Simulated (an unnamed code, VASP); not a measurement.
## One calculation of S, two programs

```
S
1.0
     5.56800    0.00000   -0.38429
     0.00000    5.26645    0.00000
    -3.35872    0.00000    5.97995
S
6
Direct
  0.00000 0.00000 0.00000
  0.00000 0.50000 0.50000
  0.29524 0.50002 0.37488
  0.70476 0.00002 0.12512
  0.70476 0.49998 0.62512
  0.29524 0.99998 0.87488
```

Alike in both runs: functional PBE; k mesh 8 × 8 × 8; occupations gaussian, width 0.1 eV; no spin polarisation.

The unnamed code relaxed the structure, and its values are those at the end. VASP's run is a single point on that final structure, the one shown.

```csv
,VASP,unnamed code
version,VASP 6.6.1,unnamed code
potentials or method,"VASP PAW PBE potentials, release 64 (S)","scalar-relativistic, plane waves, PAW"
plane-wave cutoff (eV),520,420
valence electrons in the cell,36,36
```

```tsv
	VASP	unnamed code	unnamed code less VASP
gap on the k mesh at the Fermi level (eV)	none	none	-
pressure (GPa)	-0.3	0.0	+0.31
rms of the force components (eV/Å)	0.076	0.002	-0.0741
```

A gap of «none» marks a metal or a gap that the smearing closes. The unnamed code's warnings: near symmetry operation missed by atoms.
